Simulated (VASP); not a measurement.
# Ni in VASP: a series of runs

The runs below take Ni through single point, relaxation of cell and atoms, with PBE.

Everything below comes from runs of VASP 6.6.1. Logs are shortened: lines on timing, memory, paths and dates and some standing lists are left out, and cuts for length are marked.

## (1) The cell of the first run

It takes space group I4/mmm (No. 139, tetragonal). The conventional cell has a = 2.774 Å, b = 2.774 Å, c = 2.858 Å, α = 90.00°, β = 90.00°, γ = 90.00°. Ni (site symmetry 4/mmm) has 14 Ni at 2.43 to 2.86 Å within 3.2 Å.

## (2) Single point, PBE, collinear spin, ferromagnetic start (z stretched by +2 % at fixed volume)

Contents of INCAR:

```
  ALGO = Normal
  EDIFF = 1E-6
  ENCUT = 520
  GGA = PE
  ISIF = 2
  ISMEAR = -1
  ISPIN = 2
  LASPH = True
  LCHARG = False
  LMAXMIX = 4
  LORBIT = 11
  LREAL = False
  LWAVE = False
  MAGMOM = 1.5
  NBANDS = 15
  NELM = 150
  PREC = Accurate
  SIGMA = 0.08
```

Contents of KPOINTS:

```
k-points
0
Gamma
  18 18 18
```

Contents of POSCAR:

```
Ni
1.0
   -1.3871173401      1.3871173401      1.4289382394
    1.3871173401     -1.3871173401      1.4289382394
    1.3871173401      1.3871173401     -1.4289382394
Ni
1
Direct
    0.0000000000      0.0000000000      0.0000000000
```

Potentials or basis: VASP PAW PBE potentials, release 64 (Ni).

On the command line:

```sh
$ cat potpaw_PBE.64/Ni/POTCAR > POTCAR
$ mpirun -np 1 vasp_std > vasp.out
```

OUTCAR:

```text
EDIFF = 1E-6
   ENCUT = 520
   GGA = PE
   ISIF = 2
   ISMEAR = -1
   ISPIN = 2
   LASPH = True
   LORBIT = 11
   LREAL = False
   NELM = 150
   PREC = Accurate

 ion  position               nearest neighbor table
   1  0.000  0.000  0.000-

  LATTYP: Found a body centered tetragonal cell.
 ALAT       =     2.7742346802
 C/A-ratio  =     1.0301495036

  Lattice vectors:

 A1 = (  -1.3871173401,   1.3871173401,   1.4289382394)
 A2 = (   1.3871173401,  -1.3871173401,   1.4289382394)
 A3 = (   1.3871173401,   1.3871173401,  -1.4289382394)

Analysis of symmetry for initial positions (statically):
=====================================================================
 Subroutine PRICEL returns:
 Original cell was already a primitive cell.

 Routine SETGRP: Setting up the symmetry group for a
 body centered tetragonal supercell.

 Subroutine GETGRP returns: Found 16 space group operations
 (whereof 16 operations were pure point group operations)
 out of a pool of 16 trial point group operations.

The static configuration has the point symmetry D_4h.

Analysis of symmetry for dynamics (positions and initial velocities):
=====================================================================
 Subroutine PRICEL returns:
 Original cell was already a primitive cell.

 Routine SETGRP: Setting up the symmetry group for a
 body centered tetragonal supercell.

 Subroutine GETGRP returns: Found 16 space group operations
 (whereof 16 operations were pure point group operations)
 out of a pool of 16 trial point group operations.

The dynamic configuration has the point symmetry D_4h.

Analysis of structural, dynamic, and magnetic symmetry:
=====================================================================
 Subroutine PRICEL returns:
 Original cell was already a primitive cell.

 Routine SETGRP: Setting up the symmetry group for a
 body centered tetragonal supercell.

 Subroutine GETGRP returns: Found 16 space group operations
 (whereof 16 operations were pure point group operations)
 out of a pool of 16 trial point group operations.

The overall configuration has the point symmetry D_4h.

 Subroutine INISYM returns: Found 16 space group operations
 (whereof 16 operations are pure point group operations),
 and found     1 'primitive' translations

----------------------------------------------------------------------------------------

                                     Primitive cell

  volume of cell :      10.9976

  direct lattice vectors                    reciprocal lattice vectors
    -1.387117340  1.387117340  1.428938239     0.000000000  0.360459772  0.349910154
     1.387117340 -1.387117340  1.428938239     0.360459772  0.000000000  0.349910154
     1.387117340  1.387117340 -1.428938239     0.360459772  0.360459772  0.000000000

  length of vectors
     2.426943247  2.426943247  2.426943247     0.502362781  0.502362781  0.509767098

  position of ions in fractional coordinates (direct lattice)
     0.000000000  0.000000000  0.000000000

  ion indices of the primitive-cell ions
   primitive index   ion index
                 1           1

----------------------------------------------------------------------------------------

 KPOINTS: k-points

Automatic generation of k-mesh.
 Grid dimensions read from file:
 generate k-points for:   18   18   18

 Generating k-lattice:

  Cartesian coordinates                     Fractional coordinates (reciprocal lattice)
     0.000000000  0.020025543  0.019439453     0.055555556 -0.000000000  0.000000000
     0.020025543  0.000000000  0.019439453    -0.000000000  0.055555556  0.000000000
     0.020025543  0.020025543  0.000000000     0.000000000  0.000000000  0.055555556

  Length of vectors
     0.027909043  0.027909043  0.028320394

  Shift w.r.t. Gamma in fractional coordinates (k-lattice)
     0.000000000  0.000000000  0.000000000

 Subroutine IBZKPT returns following result:
 ===========================================

 Found    480 irreducible k-points:

 Following reciprocal coordinates:
            Coordinates               Weight
  0.000000  0.000000  0.000000      1.000000
  0.055556  0.000000 -0.000000      8.000000
  0.111111  0.000000 -0.000000      8.000000
  0.166667  0.000000 -0.000000      8.000000
  0.222222  0.000000 -0.000000      8.000000
  0.277778  0.000000 -0.000000      8.000000
[... 16 lines left out ...]
 -0.277778  0.055556 -0.000000     16.000000
 -0.222222  0.055556 -0.000000     16.000000
 [... further k-points ...]
   k-points           NKPTS =    480   k-points in BZ     NKDIM =    480   number of bands    NBANDS=     15
   number of dos      NEDOS =    301   number of ions     NIONS =      1
   total plane-waves  NPLWV =   5832
   dimension x,y,z NGX =    18 NGY =   18 NGZ =   18
   dimension x,y,z NGXF=    36 NGYF=   36 NGZF=   36
   ions per type =               1
   NGX,Y,Z   is equivalent  to a cutoff of  12.33, 12.33, 12.33 a.u.
   NGXF,Y,Z  is equivalent  to a cutoff of  24.66, 24.66, 24.66 a.u.
 SYSTEM =  unknown system
   PREC   = accura    normal or accurate (medium, high low for compatibility)
   ISTART =      0    job   : 0-new  1-cont  2-samecut
   ICHARG =      2    charge: 1-file 2-atom 10-const
   ISPIN  =      2    spin polarized calculation?
   LNONCOLLINEAR =      F non collinear calculations
   LSORBIT =      F    spin-orbit coupling
   LASPH  =      T    aspherical Exc in radial PAW
   ENCUT  =  520.0 eV  38.22 Ry    6.18 a.u.   4.51  4.51  4.51*2*pi/ulx,y,z
   NELM   =    150;   NELMIN=  2; NELMDL= -5     # of ELM steps
   EDIFF  = 0.1E-05   stopping-criterion for ELM
   LREAL  =      F    real-space projection
   EDIFFG = 0.1E-04   stopping-criterion for IOM
   NSW    =      0    number of steps for IOM
   IBRION =     -1    ionic relax: 0-MD 1-quasi-New 2-CG
   NFREE  =      0    steps in history (QN), initial steepest desc. (CG)
   ISIF   =      2    stress and relaxation
   ISYM   =      2    0-nonsym 1-usesym 2-fastsym
   POTIM  = 0.5000    time-step for ionic-motion
   TEBEG  =    0.0;   TEEND  =   0.0 temperature during run
   PSTRESS=    0.0 pullay stress
   NELECT =      10.0000    total number of electrons
   NUPDOWN=      -1.0000    fix difference up-down
   EMIN   =  10.00;   EMAX   =-10.00  energy-range for DOS
   EFERMI =   0.00;   METHOD = LEGACY
   ISMEAR =    -1;   SIGMA  =   0.08  broadening in eV -4-tet -1-fermi 0-gaus
   EFERMI_NEDOS =   21; number of points for ismear=-14 and -15
   IALGO  =     38    algorithm
   IMIX   =      4    mixing-type and parameters
     AMIX     =   0.40;   BMIX     =  1.00
     AMIX_MAG =   1.60;   BMIX_MAG =  1.00
  volume/ion in A,a.u.               =      11.00        74.22
  Fermi-wavevector in a.u.,A,eV,Ry     =   1.586018  2.997140 34.224833  2.515454
  Thomas-Fermi vector in A             =   2.685394
   LORBIT       =     11    0 simple, 1 ext, 2 COOP (PROOUT), +10 PAW based schemes
   GGA     = PE    functional components
   LHFCALC =     F    Hartree Fock is set to
   AEXX    =    0.0000 exact exchange contribution
   IVDW    =     0    specifies the selected vdW correction
   LEPSILON=     F    determine dielectric tensor
   LRPA    =     F    only Hartree local field effects (RPA)
 spin polarized calculation
  energy-cutoff  :      520.00
  volume of cell :       11.00
 maximum number of plane-waves:       321
   NGX =  9   NGY =  9   NGZ =  9

 number of electron      10.0000000 magnetization       1.5000000

 number of electron       9.9999989 magnetization       0.5569887

 Free energy of the ion-electron system (eV)
  ---------------------------------------------------
  ext. energy  EPLUGINS =         0.00000000
  ---------------------------------------------------
  free energy    TOTEN  =        -5.39497111 eV

  energy without entropy =       -5.35786650  energy(sigma->0) =       -5.37641881

 E-fermi :   9.1115     XC(G=0): -13.1874

 val. band max:        9.1085845842   @ k =   0.4444   0.1667   0.0000
 cond. band min:       9.1117974020   @ k =   0.3889   0.3889   0.0000
 fundamental gap:      0.0032128178
 Fermi energy:         9.1114726125

 spin component 1

 k-point     1 :       0.0000    0.0000    0.0000
  band No.  band energies     occupation
      1       0.2861      1.00000
      2       6.7925      1.00000
      3       6.7925      1.00000
      4       6.9392      1.00000
      5       8.1114      1.00000
      6       8.3021      0.99996
      7      35.0050      0.00000
      8      35.6504      0.00000
      9      35.6504      0.00000
     10      40.0176      0.00000
     11      40.5304      0.00000
     12      40.5706      0.00000
     13      41.4901      0.00000
     14      41.4901      0.00000
     15      41.6371      0.00000
[... 397 lines left out ...]
 k-point    24 :      -0.2222    0.0556   -0.0000
  band No.  band energies     occupation
      1       1.8564      1.00000
      2       6.5698      1.00000
      3       6.6951      1.00000
      4       7.5580      1.00000
      5       7.9560      1.00000
      6       8.2770      0.99997
      7      27.3841      0.00000
      8      31.4083      0.00000
      9      33.7586      0.00000
     10      35.1486      0.00000
     11      37.9995      0.00000
     12      38.9149      0.00000
     13      44.0701      0.00000
     14      45.2138      0.00000
     15      49.7037      0.00000

 [... further k-points ...]

 spin component 2

 k-point     1 :       0.0000    0.0000    0.0000
  band No.  band energies     occupation
      1       0.2713      1.00000
      2       7.4633      1.00000
      3       7.4633      1.00000
      4       7.5826      1.00000
      5       8.6436      0.99712
      6       8.7888      0.98260
      7      34.8978      0.00000
      8      35.5489      0.00000
      9      35.5489      0.00000
     10      39.9584      0.00000
     11      40.4495      0.00000
     12      40.7339      0.00000
     13      41.6866      0.00000
     14      41.6866      0.00000
     15      41.7878      0.00000
[... 397 lines left out ...]
 k-point    24 :      -0.2222    0.0556   -0.0000
  band No.  band energies     occupation
      1       1.8496      1.00000
      2       7.2053      1.00000
      3       7.3133      1.00000
      4       8.2386      0.99998
      5       8.4789      0.99963
      6       8.7855      0.98328
      7      27.4586      0.00000
      8      31.4014      0.00000
      9      33.8897      0.00000
     10      35.1280      0.00000
     11      38.0742      0.00000
     12      38.9482      0.00000
     13      44.0857      0.00000
     14      45.2800      0.00000
     15      49.7834      0.00000

 [... further k-points ...]
[... 5 lines left out ...]
  --------------------------------------------------------------------------------------
  -------------------------------------------------------------------------------------
  Total       -0.0548928     -0.0548928      0.1010151      0.0000000      0.0000000      0.0000000
  in kB       -7.9969786     -7.9969786     14.7162418      0.0000000      0.0000000      0.0000000
  external PRESSURE =      -0.4259052 kB  Pullay stress =       0.0000000 kB

 VOLUME and BASIS-vectors are now :
 -----------------------------------------------------------------------------
  energy-cutoff  :      520.00
  volume of cell :       11.00
      direct lattice vectors                 reciprocal lattice vectors
    -1.387117340  1.387117340  1.428938239     0.000000000  0.360459772  0.349910154
     1.387117340 -1.387117340  1.428938239     0.360459772  0.000000000  0.349910154
     1.387117340  1.387117340 -1.428938239     0.360459772  0.360459772  0.000000000

 POSITION                                       TOTAL-FORCE (eV/Angst)
 -----------------------------------------------------------------------------------
      0.00000      0.00000      0.00000        -0.000000      0.000000      0.000000
 -----------------------------------------------------------------------------------
    total drift:                                0.000000     -0.000000      0.000000

  FREE ENERGIE OF THE ION-ELECTRON SYSTEM (eV)
  ---------------------------------------------------
  free  energy   TOTEN  =        -5.3949711143 eV

  energy  without entropy=       -5.3578664994  energy(sigma->0) =       -5.37641881

 total charge

# of ion       s       p       d       tot
------------------------------------------
    1        0.488   0.480   8.327   9.295

 magnetization (x)

# of ion       s       p       d       tot
------------------------------------------
    1       -0.004  -0.017   0.587   0.566
```

It took 2 min on 1 thread of AMD EPYC 7R13 (Zen 3), shared host; peak memory 0.19 GiB.

What came out:

```yaml
Free_energy: -5.3950 eV
Pressure: 0.0 GPa
Net_moment: 0.56 μB per cell
Site_moments: Ni +0.57 μB
Valence_electrons_inside_the_program's_atomic_spheres: Ni 9.29
```

Stress tensor (GPa, compression positive):
```
-0.80  0.00  0.00
 0.00 -0.80  0.00
 0.00  0.00  1.47
```

Levels at points of the mesh, in eV from the Fermi level:
Spin up:
```csv
k point,band 1,band 2,band 3,band 4,band 5,band 6,band 7,band 8,band 9,band 10
"(0.00, 0.00, 0.00)",-8.83,-2.32,-2.32,-2.17,-1.00,-0.81,25.89,26.54,26.54,30.91
"(0.50, 0.00, 0.00)",-4.56,-3.11,-1.05,-0.75,-0.08,0.21,6.28,19.26,20.19,23.87
"(0.50, 0.50, 0.00)",-4.54,-3.29,-0.86,-0.73,-0.06,0.45,6.62,18.52,19.27,23.16
"(0.50, 0.50, 0.50)",-4.14,-4.13,-0.31,-0.28,-0.28,8.94,10.10,10.10,15.18,15.86
```
Spin down:
```tsv
k point	band 2	band 3	band 4	band 5	band 6	band 7	band 8	band 9
(0.00, 0.00, 0.00)	-1.65	-1.65	-1.53	-0.47	-0.32	25.79	26.44	26.44
(0.50, 0.00, 0.00)	-2.51	-0.48	-0.22	0.17	0.67	6.63	19.19	20.29
(0.50, 0.50, 0.00)	-2.68	-0.31	-0.18	0.41	0.71	6.94	18.46	19.37
(0.50, 0.50, 0.50)	-3.76	0.41	0.48	0.48	8.97	10.13	10.13	15.28
```

(Part 1 of 2 ends here.)
